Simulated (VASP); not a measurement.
# W (Im-3m) in VASP: single point with PBE

Aim: the single point of W with PBE.

Everything below comes from runs of VASP 6.6.1. Logs are shortened: lines on timing, memory, paths and dates and some standing lists are left out, and cuts for length are marked.

**1. The cell of the first run**

Symmetry: Im-3m, No. 229, cubic system. The conventional cell has a = 3.184 Å, b = 3.184 Å, c = 3.184 Å, α = 90.00°, β = 90.00°, γ = 90.00°. W (site symmetry m-3m) has 14 W at 2.76 to 3.18 Å within 3.6 Å.

**2. Single point, PBE**

Contents of INCAR:

```
SYSTEM = W
PREC = Accurate
ENCUT = 500
EDIFF = 1E-6
ISMEAR = 0
SIGMA = 0.1
LREAL = .FALSE.
LASPH = .TRUE.
NELM = 120
ALGO = Normal
ISIF = 2
LWAVE = .FALSE.
LCHARG = .FALSE.
GGA = PE
NBANDS = 13
GGA_COMPAT = .FALSE.
```

Contents of KPOINTS:

```
regular mesh
0
G
  18 18 18
  0 0 0
```

Contents of POSCAR:

```
W
1.0
   -1.5918076821      1.5918076821      1.5918076821
    1.5918076821     -1.5918076821      1.5918076821
    1.5918076821      1.5918076821     -1.5918076821
W
1
Direct
    0.0000000000      0.0000000000      0.0000000000
```

Potentials or basis: VASP PAW PBE potentials, release 64 (W_sv).

Started as:

```bash
$ cat potpaw_PBE.64/W_sv/POTCAR > POTCAR
$ mpirun -np 1 vasp_std > vasp.out
```

OUTCAR:

```text
SYSTEM = W
   PREC = Accurate
   ENCUT = 500
   EDIFF = 1E-6
   ISMEAR = 0
   LREAL = .FALSE.
   LASPH = .TRUE.
   NELM = 120
   ISIF = 2
   GGA = PE

 ion  position               nearest neighbor table
   1  0.000  0.000  0.000-

  LATTYP: Found a body centered cubic cell.
 ALAT       =     3.1836153642

  Lattice vectors:

 A1 = (  -1.5918076821,   1.5918076821,   1.5918076821)
 A2 = (   1.5918076821,  -1.5918076821,   1.5918076821)
 A3 = (   1.5918076821,   1.5918076821,  -1.5918076821)

Analysis of symmetry for initial positions (statically):
=====================================================================
 Subroutine PRICEL returns:
 Original cell was already a primitive cell.

 Routine SETGRP: Setting up the symmetry group for a
 body centered cubic supercell.

 Subroutine GETGRP returns: Found 48 space group operations
 (whereof 48 operations were pure point group operations)
 out of a pool of 48 trial point group operations.

The static configuration has the point symmetry O_h .

Analysis of symmetry for dynamics (positions and initial velocities):
=====================================================================
 Subroutine PRICEL returns:
 Original cell was already a primitive cell.

 Routine SETGRP: Setting up the symmetry group for a
 body centered cubic supercell.

 Subroutine GETGRP returns: Found 48 space group operations
 (whereof 48 operations were pure point group operations)
 out of a pool of 48 trial point group operations.

The dynamic configuration has the point symmetry O_h .

 Subroutine INISYM returns: Found 48 space group operations
 (whereof 48 operations are pure point group operations),
 and found     1 'primitive' translations

----------------------------------------------------------------------------------------

                                     Primitive cell

  volume of cell :      16.1336

  direct lattice vectors                    reciprocal lattice vectors
    -1.591807682  1.591807682  1.591807682     0.000000000  0.314108297  0.314108297
     1.591807682 -1.591807682  1.591807682     0.314108297  0.000000000  0.314108297
     1.591807682  1.591807682 -1.591807682     0.314108297  0.314108297  0.000000000

[... 78 lines left out ...]
   LASPH  =      T    aspherical Exc in radial PAW
   ENCUT  =  500.0 eV  36.75 Ry    6.06 a.u.   5.03  5.03  5.03*2*pi/ulx,y,z
   NELM   =    120;   NELMIN=  2; NELMDL= -5     # of ELM steps
   EDIFF  = 0.1E-05   stopping-criterion for ELM
   LREAL  =      F    real-space projection
   EDIFFG = 0.1E-04   stopping-criterion for IOM
   NSW    =      0    number of steps for IOM
   IBRION =     -1    ionic relax: 0-MD 1-quasi-New 2-CG
   NFREE  =      0    steps in history (QN), initial steepest desc. (CG)
   ISIF   =      2    stress and relaxation
   ISYM   =      2    0-nonsym 1-usesym 2-fastsym
   POTIM  = 0.5000    time-step for ionic-motion
   TEBEG  =    0.0;   TEEND  =   0.0 temperature during run
   PSTRESS=    0.0 pullay stress
   NELECT =      14.0000    total number of electrons
   NUPDOWN=      -1.0000    fix difference up-down
   EMIN   =  10.00;   EMAX   =-10.00  energy-range for DOS
   EFERMI =   0.00;   METHOD = LEGACY
   ISMEAR =     0;   SIGMA  =   0.10  broadening in eV -4-tet -1-fermi 0-gaus
   EFERMI_NEDOS =   21; number of points for ismear=-14 and -15
   IALGO  =     38    algorithm
   IMIX   =      4    mixing-type and parameters
     AMIX     =   0.40;   BMIX     =  1.00
     AMIX_MAG =   1.60;   BMIX_MAG =  1.00
  volume/ion in A,a.u.               =      16.13       108.88
  Fermi-wavevector in a.u.,A,eV,Ry     =   1.561494  2.950795 33.174578  2.438263
  Thomas-Fermi vector in A             =   2.664551
   LORBIT       =      0    0 simple, 1 ext, 2 COOP (PROOUT), +10 PAW based schemes
   GGA     = PE    functional components
   LHFCALC =     F    Hartree Fock is set to
   AEXX    =    0.0000 exact exchange contribution
   IVDW    =     0    specifies the selected vdW correction
   LEPSILON=     F    determine dielectric tensor
   LRPA    =     F    only Hartree local field effects (RPA)
 non-spin polarized calculation
 Gauss-broadening in eV      SIGMA  =   0.10
  energy-cutoff  :      500.00
  volume of cell :       16.13
 maximum number of plane-waves:       420
   NGX =  9   NGY =  9   NGZ =  9

 number of electron      14.0000000 magnetization

 Free energy of the ion-electron system (eV)
  ---------------------------------------------------
  ext. energy  EPLUGINS =         0.00000000
  ---------------------------------------------------
  free energy    TOTEN  =       -12.95107565 eV

  energy without entropy =      -12.94750327  energy(sigma->0) =      -12.94928946

 E-fermi :  11.1888     XC(G=0): -13.5405

 val. band max:       11.1846497793   @ k =  -0.2778   0.3333   0.2222
 cond. band min:      11.2009074662   @ k =   0.5000   0.5000   0.2222
 fundamental gap:      0.0162576870
 Fermi energy:        11.1887836473

 k-point     1 :       0.0000    0.0000    0.0000
  band No.  band energies     occupation
      1     -63.0117      2.00000
      2     -26.5995      2.00000
      3     -26.5995      2.00000
      4     -26.5995      2.00000
      5       1.6505      2.00000
      6       9.9928      2.00000
      7       9.9928      2.00000
      8       9.9928      2.00000
      9      13.4120      0.00000
     10      13.4120      0.00000
     11      25.6663      0.00000
     12      25.6663      0.00000
     13      25.6663      0.00000
[... 354 lines left out ...]
  band No.  band energies     occupation
      1     -62.8877      2.00000
      2     -27.7393      2.00000
      3     -27.0284      2.00000
      4     -26.6594      2.00000
      5       5.4558      2.00000
      6       7.8555      2.00000
      7      10.5765      2.00000
      8      13.1780      0.00000
      9      14.4724      0.00000
     10      17.4657      0.00000
     11      21.8654      0.00000
     12      23.6665      0.00000
     13      27.7483      0.00000

 [... further k-points ...]
[... 5 lines left out ...]
  --------------------------------------------------------------------------------------
  -------------------------------------------------------------------------------------
  Total        0.0463043      0.0463043      0.0463043      0.0000000      0.0000000      0.0000000
  in kB        4.5983331      4.5983331      4.5983331      0.0000000      0.0000000      0.0000000
  external PRESSURE =       4.5983331 kB  Pullay stress =       0.0000000 kB

 VOLUME and BASIS-vectors are now :
 -----------------------------------------------------------------------------
  energy-cutoff  :      500.00
  volume of cell :       16.13
      direct lattice vectors                 reciprocal lattice vectors
    -1.591807682  1.591807682  1.591807682     0.000000000  0.314108297  0.314108297
     1.591807682 -1.591807682  1.591807682     0.314108297  0.000000000  0.314108297
     1.591807682  1.591807682 -1.591807682     0.314108297  0.314108297  0.000000000

 POSITION                                       TOTAL-FORCE (eV/Angst)
 -----------------------------------------------------------------------------------
      0.00000      0.00000      0.00000        -0.000000     -0.000000      0.000000
 -----------------------------------------------------------------------------------
    total drift:                                0.000000     -0.000000      0.000000

  FREE ENERGIE OF THE ION-ELECTRON SYSTEM (eV)
  ---------------------------------------------------
  free  energy   TOTEN  =       -12.9510756542 eV

  energy  without entropy=      -12.9475032652  energy(sigma->0) =      -12.94928946
```

stdout:

```text
POSCAR found type information on POSCAR W
 POSCAR found :  1 types and       1 ions
 scaLAPACK will be used
 LDA part: xc-table for (Slater+PW92), standard interpolation
 POSCAR, INCAR and KPOINTS ok, starting setup
 FFT: planning ... GRIDC
 FFT: planning ... GRID_SOFT
 FFT: planning ... GRID
 WAVECAR not read
 entering main loop
```

Wall time 14 s (1 thread of Intel Xeon 8481C, shared host); peak memory 0.15 GiB.

Results:

| Quantity | Value |
| --- | --- |
| Free energy | -12.9511 eV |
| Pressure | 0.5 GPa |
| Band gap on the k mesh | zero (bands 7 and 8 overlap by 6.24 eV) |

Caveat: spin-orbit coupling is left out, which moves the levels of the heavy elements.
